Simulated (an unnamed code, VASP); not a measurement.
# Zr3TiGe8 in VASP and in the unnamed code

Contents of INCAR:

```
ALGO = Normal
EDIFF = 1E-6
ENCUT = 500
GGA = PE
GGA_COMPAT = F
ISIF = 2
ISMEAR = 0
LASPH = T
LCHARG = F
LREAL = F
LWAVE = F
NBANDS = 92
NELM = 120
PREC = Accurate
SIGMA = 0.1
```

KPOINTS

```
k-points
0
Gamma
  4 4 2
```

File POSCAR:

```
Zr3TiGe8
1.0
    2.6368550400     -4.5968288400      0.0000000000
    2.6368550400      4.5968288400      0.0000000000
    0.0000000000      0.0000000000      9.0454071900
Zr Ti Ge
3 1 8
Direct
    0.5000000000      0.5000000000      0.5000000000
    0.0000000000      0.5000000000      0.2500000000
    0.5000000000      0.0000000000      0.7500000000
    0.0000000000      0.0000000000      0.0000000000
    0.5000000000      0.5000000000      0.8326279600
    0.0000000000      0.0000000000      0.3326279600
    0.0000000000      0.5000000000      0.9173720400
    0.5000000000      0.0000000000      0.4173720400
    0.0000000000      0.5000000000      0.5826279600
    0.5000000000      0.0000000000      0.0826279600
    0.5000000000      0.5000000000      0.1673720400
    0.0000000000      0.0000000000      0.6673720400
```

Input for the unnamed code:

```yaml
crystal:
  lattice:
    - [2.63685504, -4.59682884, 0.0]
    - [2.63685504, 4.59682884, 0.0]
    - [0.0, 0.0, 9.04540719]
  atoms:
    - { symbol: Zr, position: [0.5, 0.5, 0.5] }
    - { symbol: Zr, position: [0.0, 0.5, 0.25] }
    - { symbol: Zr, position: [0.5, 0.0, 0.75] }
    - { symbol: Ti, position: [0.0, 0.0, 0.0] }
    - { symbol: Ge, position: [0.5, 0.5, 0.83262796] }
    - { symbol: Ge, position: [0.0, 0.0, 0.33262796] }
    - { symbol: Ge, position: [0.0, 0.5, 0.91737204] }
    - { symbol: Ge, position: [0.5, 0.0, 0.41737204] }
    - { symbol: Ge, position: [0.0, 0.5, 0.58262796] }
    - { symbol: Ge, position: [0.5, 0.0, 0.08262796] }
    - { symbol: Ge, position: [0.5, 0.5, 0.16737204] }
    - { symbol: Ge, position: [0.0, 0.0, 0.66737204] }
basis:
  ecutwfc: 420
kpoints:
  mp_grid: { grid: [4, 4, 2] }
hamiltonian:
  xc: pbe
scf:
  occupations: { method: gaussian, width: 0.1 }
  lower_state_search: "off"
output:
  forces: true
  stress: true
  eigenvalues: true
```

Alike in both runs: task single point; functional PBE; k mesh 4 × 4 × 2; occupations gaussian, width 0.1 eV; no spin polarisation.

|  | VASP | unnamed code |
| --- | --- | --- |
| version | VASP 6.6.1 | unnamed code |
| potentials or method | VASP PAW PBE potentials, release 64 (Zr_sv, Ti_sv, Ge_d), cutoff 500 eV | scalar-relativistic, plane waves, PAW |
| valence electrons in the cell | 160 | 160 |

The unnamed code gave:

```
gap on the k mesh at the Fermi level (eV)                     : none
pressure (GPa)                                                : -2.3
traceless stress, the component that is largest in VASP (GPa) : 1.60
rms of the force components (eV/Å)                            : 0.112
```

Q: Estimate VASP's values.

A: gap on the k mesh at the Fermi level (eV): none; pressure (GPa): -2.2; traceless stress, the component that is largest in VASP (GPa): 1.58; rms of the force components (eV/Å): 0.113.

Atom by atom the forces differ by 0.001 eV/Å (rms over components). A gap of «none» marks a metal or a gap that the smearing closes. The functional is the same, so the differences come from potentials, cutoffs and numerics.

Time and hardware:

- unnamed code: 5.7 s of wall time on 4 threads of an Arm Neoverse V2, started by `dft run input.yaml --threads 4 --pin off --max-ram 8192MiB --backend cpu --events-out ev --progress --plain --runs-dir out`.

Each time is that of a single run on a host shared with other jobs, which can slow it. A time includes anything else that the run computed. The unnamed code was a development build.
